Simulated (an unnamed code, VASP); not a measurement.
## One calculation of Ti12Si, two programs

```
CELL_PARAMETERS angstrom
5.70996 0.00000 0.00000
-2.85498 4.94497 0.00000
0.00000 0.00000 21.49326
ATOMIC_POSITIONS crystal
Ti 0.33333 0.16667 0.18610
Ti 0.33333 0.66667 0.18610
Ti 0.83333 0.16667 0.18610
Ti 0.83333 0.66667 0.18610
Ti 0.16667 0.33333 0.29078
Ti 0.16667 0.83333 0.29078
Ti 0.66667 0.33333 0.29078
Ti 0.66667 0.83333 0.29078
Ti 0.00000 0.00000 0.39516
Ti 0.00000 0.50000 0.39516
Ti 0.50000 0.00000 0.39516
Ti 0.50000 0.50000 0.39516
Si 0.33333 0.16667 0.53474
```

Alike in both runs: task single point; functional PBE; dispersion D3(BJ); k mesh 6 × 6 × 1; occupations gaussian, width 0.1 eV; no spin polarisation.

|  | VASP | unnamed code |
| --- | --- | --- |
| version | VASP 6.6.1 | unnamed code |
| potentials or method | VASP PAW PBE potentials, release 64 (Ti_sv, Si) | scalar-relativistic, plane waves, PAW |
| plane-wave cutoff (eV) | 520 | 420 |
| valence electrons in the cell | 148 | 148 |

|  | VASP | unnamed code | unnamed code less VASP |
| --- | --- | --- | --- |
| gap on the k mesh at the Fermi level (eV) | none | none | - |
| rms of the force components (eV/Å) | 0.492 | 0.492 | -0.0001 |

Atom by atom the forces differ by 0.007 eV/Å (rms over components). A gap of «none» marks a metal or a gap that the smearing closes.

Cost of the runs:

- unnamed code: 30 s of wall time on 2 threads of an Arm Neoverse V1, started by `dft run input.yaml --threads 2 --pin off --max-ram 6144MiB --backend cpu --events-out ev --progress --plain --runs-dir out`.

Each run was timed once on a host shared with other jobs, which can slow it. A time includes anything else that the run computed. The unnamed code was a development build.
